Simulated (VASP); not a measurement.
# CoSi2 (Cm) in VASP: a series of runs

CoSi2 is run at these levels: PBE; tasks: single point.

Program: VASP 6.6.1. These are calculated values, not measurements. Logs are shortened: lines on timing, memory, paths and dates and some standing lists are left out, and cuts for length are marked.

## Step 1: The cell of the first run

The structure is monoclinic, space group Cm (No. 8). The conventional cell has a = 5.360 Å, b = 5.360 Å, c = 3.790 Å, α = 90.00°, β = 135.00°, γ = 90.00°. Co (site symmetry m) has 8 Si at 2.17 to 2.48 Å within 2.9 Å. Within 2.9 Å of Si (site symmetry 1) lie 4 Co at 2.17 to 2.48 Å and 6 Si at 2.60 to 2.76 Å.

## Step 2: Single point, PBE (atoms displaced along a vibrational mode)

File INCAR:

```
PREC = Accurate ; ENCUT = 520
EDIFF = 1E-6 ; ISMEAR = 0
SIGMA = 0.15 ; LREAL = F
LASPH = T ; NELM = 60
ALGO = Normal ; ISIF = 2
LWAVE = F ; LCHARG = F
GGA = PE ; NBANDS = 16
```

File KPOINTS:

```
regular mesh
0
Gamma
  12 12 12
```

File POSCAR:

```
CoSi2
1.0
    0.0000000000      2.6801763726      2.6801763726
    2.6801763726      0.0000000000      2.6801763726
    2.6801763726      2.6801763726      0.0000000000
Co Si
1 2
Direct
   -0.0208035254      0.0208035254     -0.0208035254
    0.2794756721      0.2205243279      0.2641781714
    0.7641781714      0.7358218286      0.7794756721
```

Potentials or basis: VASP PAW PBE potentials, release 64 (Co, Si).

Started as:

```sh
> cat potpaw_PBE.64/Co/POTCAR potpaw_PBE.64/Si/POTCAR > POTCAR
> mpirun -np 1 vasp_std > vasp.out
```

OUTCAR:

```text
PREC = Accurate
   ENCUT = 520
   EDIFF = 1E-6
   ISMEAR = 0
   LREAL = F
   LASPH = T
   NELM = 60
   ISIF = 2
   GGA = PE

 ion  position               nearest neighbor table
   1  0.979  0.021  0.979-   3 2.17   2 2.17   3 2.22   2 2.22   2 2.44   3 2.44   2 2.48   3 2.48

   2  0.279  0.221  0.264-   1 2.17   1 2.22   1 2.44   1 2.48   3 2.60   3 2.68   3 2.68   3 2.68
                             3 2.68   3 2.76
   3  0.764  0.736  0.779-   1 2.17   1 2.22   1 2.44   1 2.48   2 2.60   2 2.68   2 2.68   2 2.68
                             2 2.68   2 2.76

  LATTYP: Found a face centered cubic cell.
 ALAT       =     5.3603527452

  Lattice vectors:

 A1 = (   0.0000000000,   2.6801763726,   2.6801763726)
 A2 = (   2.6801763726,   0.0000000000,   2.6801763726)
 A3 = (   2.6801763726,   2.6801763726,   0.0000000000)

Analysis of symmetry for initial positions (statically):
=====================================================================
 Subroutine PRICEL returns:
 Original cell was already a primitive cell.

 Routine SETGRP: Setting up the symmetry group for a
 face centered cubic supercell.

 Subroutine GETGRP returns: Found  2 space group operations
 (whereof  2 operations were pure point group operations)
 out of a pool of 48 trial point group operations.

The static configuration has the point symmetry C_1h.

Analysis of symmetry for dynamics (positions and initial velocities):
=====================================================================
 Subroutine PRICEL returns:
 Original cell was already a primitive cell.

 Routine SETGRP: Setting up the symmetry group for a
 face centered cubic supercell.

 Subroutine GETGRP returns: Found  2 space group operations
 (whereof  2 operations were pure point group operations)
 out of a pool of 48 trial point group operations.

The dynamic configuration has the point symmetry C_1h.

 Subroutine INISYM returns: Found  2 space group operations
 (whereof  2 operations are pure point group operations),
 and found     1 'primitive' translations

----------------------------------------------------------------------------------------

                                     Primitive cell

  volume of cell :      38.5053

  direct lattice vectors                    reciprocal lattice vectors
     0.000000000  2.680176373  2.680176373    -0.186554887  0.186554887  0.186554887
     2.680176373  0.000000000  2.680176373     0.186554887 -0.186554887  0.186554887
     2.680176373  2.680176373  0.000000000     0.186554887  0.186554887 -0.186554887

  length of vectors
     3.790341776  3.790341776  3.790341776     0.323122542  0.323122542  0.323122542

  position of ions in fractional coordinates (direct lattice)
     0.979196475  0.020803525  0.979196475
     0.279475672  0.220524328  0.264178171
     0.764178171  0.735821829  0.779475672

  ion indices of the primitive-cell ions
   primitive index   ion index
                 1           1
                 2           2
                 3           3

----------------------------------------------------------------------------------------

 KPOINTS: regular mesh

Automatic generation of k-mesh.
 Grid dimensions read from file:
 generate k-points for:   12   12   12

 Generating k-lattice:

  Cartesian coordinates                     Fractional coordinates (reciprocal lattice)
    -0.015546241  0.015546241  0.015546241     0.083333333  0.000000000  0.000000000
     0.015546241 -0.015546241  0.015546241     0.000000000  0.083333333  0.000000000
     0.015546241  0.015546241 -0.015546241     0.000000000  0.000000000  0.083333333

  Length of vectors
     0.026926879  0.026926879  0.026926879

  Shift w.r.t. Gamma in fractional coordinates (k-lattice)
     0.000000000  0.000000000  0.000000000

 Subroutine IBZKPT returns following result:
 ===========================================

 Found    476 irreducible k-points:

 Following reciprocal coordinates:
            Coordinates               Weight
  0.000000  0.000000  0.000000      1.000000
  0.083333  0.000000  0.000000      4.000000
  0.000000  0.083333  0.000000      4.000000
  0.166667  0.000000  0.000000      4.000000
  0.000000  0.166667  0.000000      4.000000
  0.250000  0.000000  0.000000      4.000000
[... 16 lines left out ...]
  0.250000  0.083333  0.000000      4.000000
  0.000000  0.250000  0.083333      4.000000
 [... further k-points ...]
   k-points           NKPTS =    476   k-points in BZ     NKDIM =    476   number of bands    NBANDS=     16
   number of dos      NEDOS =    301   number of ions     NIONS =      3
   total plane-waves  NPLWV =  21952
   dimension x,y,z NGX =    28 NGY =   28 NGZ =   28
   dimension x,y,z NGXF=    56 NGYF=   56 NGZF=   56
   ions per type =               1   2
   NGX,Y,Z   is equivalent  to a cutoff of  12.28, 12.28, 12.28 a.u.
   NGXF,Y,Z  is equivalent  to a cutoff of  24.56, 24.56, 24.56 a.u.
 SYSTEM =  unknown system
   PREC   = accura    normal or accurate (medium, high low for compatibility)
   ISTART =      0    job   : 0-new  1-cont  2-samecut
   ICHARG =      2    charge: 1-file 2-atom 10-const
   ISPIN  =      1    spin polarized calculation?
   LNONCOLLINEAR =      F non collinear calculations
   LSORBIT =      F    spin-orbit coupling
   LASPH  =      T    aspherical Exc in radial PAW
   ENCUT  =  520.0 eV  38.22 Ry    6.18 a.u.   7.05  7.05  7.05*2*pi/ulx,y,z
   NELM   =     60;   NELMIN=  2; NELMDL= -5     # of ELM steps
   EDIFF  = 0.1E-05   stopping-criterion for ELM
   LREAL  =      F    real-space projection
   EDIFFG = 0.1E-04   stopping-criterion for IOM
   NSW    =      0    number of steps for IOM
   IBRION =     -1    ionic relax: 0-MD 1-quasi-New 2-CG
   NFREE  =      0    steps in history (QN), initial steepest desc. (CG)
   ISIF   =      2    stress and relaxation
   ISYM   =      2    0-nonsym 1-usesym 2-fastsym
   POTIM  = 0.5000    time-step for ionic-motion
   TEBEG  =    0.0;   TEEND  =   0.0 temperature during run
   PSTRESS=    0.0 pullay stress
   NELECT =      17.0000    total number of electrons
   NUPDOWN=      -1.0000    fix difference up-down
   EMIN   =  10.00;   EMAX   =-10.00  energy-range for DOS
   EFERMI =   0.00;   METHOD = LEGACY
   ISMEAR =     0;   SIGMA  =   0.15  broadening in eV -4-tet -1-fermi 0-gaus
   EFERMI_NEDOS =   21; number of points for ismear=-14 and -15
   IALGO  =     38    algorithm
   IMIX   =      4    mixing-type and parameters
     AMIX     =   0.40;   BMIX     =  1.00
     AMIX_MAG =   1.60;   BMIX_MAG =  1.00
  volume/ion in A,a.u.               =      12.84        86.62
  Fermi-wavevector in a.u.,A,eV,Ry     =   1.246573  2.355682 21.142700  1.553945
  Thomas-Fermi vector in A             =   2.380744
   LORBIT       =      0    0 simple, 1 ext, 2 COOP (PROOUT), +10 PAW based schemes
   GGA     = PE    functional components
   LHFCALC =     F    Hartree Fock is set to
   AEXX    =    0.0000 exact exchange contribution
   IVDW    =     0    specifies the selected vdW correction
   LEPSILON=     F    determine dielectric tensor
   LRPA    =     F    only Hartree local field effects (RPA)
 non-spin polarized calculation
 Gauss-broadening in eV      SIGMA  =   0.15
  energy-cutoff  :      520.00
  volume of cell :       38.51
 maximum number of plane-waves:      1056
   NGX = 15   NGY = 15   NGZ = 15

 number of electron      16.9999997 magnetization

 Free energy of the ion-electron system (eV)
  ---------------------------------------------------
  ext. energy  EPLUGINS =         0.00000000
  ---------------------------------------------------
  free energy    TOTEN  =       -18.97770657 eV

  energy without entropy =      -18.96609199  energy(sigma->0) =      -18.97189928

 E-fermi :  10.0815     XC(G=0): -11.7259

 val. band max:       10.0809269490   @ k =   0.0833  -0.2500   0.2500
 cond. band min:      10.0818027489   @ k =   0.0833   0.3333  -0.1667
 fundamental gap:      0.0008757999
 Fermi energy:        10.0815270156

 k-point     1 :       0.0000    0.0000    0.0000
  band No.  band energies     occupation
      1      -3.0448      2.00000
      2       5.8743      2.00000
      3       5.9961      2.00000
      4       6.0360      2.00000
      5       8.0589      2.00000
      6       8.1106      2.00000
[... 8 lines left out ...]
     15      15.8228      0.00000
     16      16.0335      0.00000

 k-point     2 :       0.0833    0.0000    0.0000
  band No.  band energies     occupation
      1      -2.9392      2.00000
      2       5.6573      2.00000
      3       6.0067      2.00000
      4       6.0683      2.00000
      5       8.0213      2.00000
      6       8.0774      2.00000
[... 8 lines left out ...]
     15      15.5701      0.00000
     16      15.9336      0.00000

 k-point     3 :       0.0000    0.0833    0.0000
  band No.  band energies     occupation
      1      -2.9402      2.00000
      2       5.7086      2.00000
      3       5.9584      2.00000
      4       6.0436      2.00000
      5       8.0294      2.00000
      6       8.0831      2.00000
[... 8 lines left out ...]
     15      15.5917      0.00000
     16      15.9001      0.00000

 k-point     4 :       0.1667    0.0000    0.0000
  band No.  band energies     occupation
      1      -2.6240      2.00000
      2       4.9860      2.00000
      3       6.1164      2.00000
      4       6.1713      2.00000
      5       7.9339      2.00000
      6       8.0035      2.00000
[... 8 lines left out ...]
     15      15.8178      0.00000
     16      16.4646      0.00000
[... 324 lines left out ...]
 k-point    22 :       0.0833   -0.0833   -0.0833
  band No.  band energies     occupation
      1      -2.6598      2.00000
      2       5.2150      2.00000
      3       6.0193      2.00000
      4       6.0945      2.00000
      5       7.7830      2.00000
      6       8.1413      2.00000
[... 8 lines left out ...]
     15      16.2682      0.00000
     16      16.5645      0.00000

 k-point    23 :       0.2500    0.0833    0.0000
  band No.  band energies     occupation
      1      -2.2078      2.00000
      2       4.3748      2.00000
      3       6.1335      2.00000
      4       6.2841      2.00000
      5       7.6050      2.00000
      6       8.1322      2.00000
[... 8 lines left out ...]
     15      17.3719      0.00000
     16      17.7646      0.00000

 k-point    24 :       0.0000    0.2500    0.0833
  band No.  band energies     occupation
      1      -2.2150      2.00000
      2       4.3950      2.00000
      3       6.0668      2.00000
      4       6.2097      2.00000
      5       7.6755      2.00000
      6       8.1482      2.00000
[... 8 lines left out ...]
     15      17.3746      0.00000
     16      17.7875      0.00000

 [... further k-points ...]
[... 5 lines left out ...]
  --------------------------------------------------------------------------------------
  -------------------------------------------------------------------------------------
  Total        1.2633167      0.6015972      1.1961451      0.0000000      0.7885404      0.0000000
  in kB       52.5657303     25.0320416     49.7707645      0.0000000     32.8106171      0.0000000
  external PRESSURE =      42.4561788 kB  Pullay stress =       0.0000000 kB

 VOLUME and BASIS-vectors are now :
 -----------------------------------------------------------------------------
  energy-cutoff  :      520.00
  volume of cell :       38.51
      direct lattice vectors                 reciprocal lattice vectors
     0.000000000  2.680176373  2.680176373    -0.186554887  0.186554887  0.186554887
     2.680176373  0.000000000  2.680176373     0.186554887 -0.186554887  0.186554887
     2.680176373  2.680176373  0.000000000     0.186554887  0.186554887 -0.186554887

 POSITION                                       TOTAL-FORCE (eV/Angst)
 -----------------------------------------------------------------------------------
      2.68018      5.24884      2.68018        -0.000000      2.667173      0.411022
      1.29909      1.45709      1.34009         0.482984     -1.333587     -0.205511
      4.06126      4.13726      4.02026        -0.482984     -1.333587     -0.205511
 -----------------------------------------------------------------------------------
    total drift:                               -0.000004     -0.000206      0.000030

  FREE ENERGIE OF THE ION-ELECTRON SYSTEM (eV)
  ---------------------------------------------------
  free  energy   TOTEN  =       -18.9777065680 eV

  energy  without entropy=      -18.9660919883  energy(sigma->0) =      -18.97189928
```

Wall time 3.8 min (1 thread of Intel Xeon Platinum 8259CL at 2.50GHz (Skylake/Cascade Lake), shared host); peak memory 0.39 GiB.

What came out:

* Free energy: -18.9777 eV
* Pressure: 4.2 GPa
* Largest force: 2.699 eV/Å
* Band gap on the k mesh: zero (an odd number of electrons rules out a gap without spin polarisation)

Forces on the atoms (eV/Å):
```
Co   0.000  2.667  0.411
Si   0.483 -1.334 -0.206
Si  -0.483 -1.334 -0.206
```

Levels at points of the mesh, in eV from the Fermi level:
| k point | band 6 | band 7 | band 8 | band 9 | band 10 | band 11 | band 12 | band 13 |
| --- | --- | --- | --- | --- | --- | --- | --- | --- |
| (0.00, 0.00, 0.00) | -1.97 | 0.59 | 2.77 | 2.80 | 3.45 | 3.56 | 3.92 | 3.95 |
| (0.50, 0.00, 0.00) | -1.95 | -1.72 | -0.55 | -0.25 | 2.30 | 3.45 | 3.80 | 4.23 |
| (0.00, 0.50, 0.00) | -1.82 | -1.68 | -0.45 | -0.05 | 2.21 | 3.27 | 3.77 | 4.21 |
| (0.50, 0.50, 0.00) | -2.14 | -2.03 | -1.80 | -1.40 | 1.48 | 2.85 | 8.46 | 9.50 |
| (0.00, 0.50, 0.50) | -2.16 | -1.93 | -1.85 | -1.41 | 1.47 | 2.86 | 8.46 | 9.45 |
| (0.50, 0.00, 0.50) | -1.97 | -1.85 | -1.73 | -1.47 | 1.44 | 2.81 | 8.68 | 9.47 |

Caveat: the cell differs from its parent crystal (atoms displaced along a vibrational mode); the cell stands under pressure; the run has no spin polarisation; forces of over 1 eV/Å act on the atoms, so gaps and moduli don't describe the material at rest.

## Step 3: Single point, PBE (atoms displaced along a vibrational mode)

File INCAR:

```
SYSTEM = CoSi2
PREC = Accurate
ENCUT = 520
EDIFF = 1E-7
ISMEAR = 0
SIGMA = 0.15
LREAL = .FALSE.
LASPH = .TRUE.
NELM = 80
ALGO = Normal
ISIF = 2
LWAVE = .FALSE.
LCHARG = .FALSE.
GGA = PE
NBANDS = 16
```

File KPOINTS:

```
regular mesh
0
G
  12 12 12
  0 0 0
```

File POSCAR:

```
CoSi2
1.0
    0.0000000000      2.6801763726      2.6801763726
    2.6801763726      0.0000000000      2.6801763726
    2.6801763726      2.6801763726      0.0000000000
Co Si
1 2
Direct
   -0.0208035254      0.0208035254     -0.0208035254
    0.2947731729      0.2052268271      0.2488806707
    0.7488806707      0.7511193293      0.7947731729
```

Potentials or basis: VASP PAW PBE potentials, release 64 (Co, Si).

Started as:

```sh
> cat potpaw_PBE.64/Co/POTCAR potpaw_PBE.64/Si/POTCAR > POTCAR
> mpirun -np 1 vasp_std > vasp.out
```

Run time: 3.7 min. Hardware: 1 thread of Intel Xeon Platinum 8259CL at 2.50GHz (Skylake/Cascade Lake), shared host; peak memory 0.39 GiB.

Results (log left out):

* Free energy: -18.8095 eV
* Pressure: 6.5 GPa
* Largest force: 3.041 eV/Å
* Band gap on the k mesh: zero (an odd number of electrons rules out a gap without spin polarisation)

Forces in eV/Å, atoms in the order of the input:
```
Co   0.000  2.780  1.232
Si   1.625 -1.390 -0.616
Si  -1.625 -1.390 -0.616
```

Stress tensor (GPa, compression positive):
```
9.40 0.00 0.00
0.00 3.71 9.66
0.00 9.66 6.50
```

Levels at points of the mesh, in eV from the Fermi level:
| k point | band 7 | band 8 | band 9 | band 10 | band 11 | band 12 |
| --- | --- | --- | --- | --- | --- | --- |
| (0.00, 0.00, 0.00) | 0.55 | 2.48 | 2.81 | 2.94 | 3.55 | 3.87 |
| (0.50, 0.00, 0.00) | -1.79 | -0.99 | -0.09 | 2.29 | 3.50 | 3.92 |
| (0.00, 0.50, 0.00) | -1.61 | -0.66 | 0.43 | 1.99 | 3.02 | 3.79 |
| (0.50, 0.50, 0.00) | -2.17 | -1.73 | -1.39 | 1.43 | 2.71 | 8.47 |
| (0.00, 0.50, 0.50) | -1.87 | -1.86 | -1.48 | 1.39 | 2.83 | 8.50 |
| (0.50, 0.00, 0.50) | -1.88 | -1.63 | -1.45 | 1.40 | 2.68 | 8.66 |

Caveat: the cell differs from its parent crystal (atoms displaced along a vibrational mode); the cell stands under pressure; the run has no spin polarisation; forces of over 1 eV/Å act on the atoms, so gaps and moduli don't describe the material at rest. Spin polarisation is off, so any magnetic state and its effect on volume and gap are missing.

(Continued in part 2 of 2.)
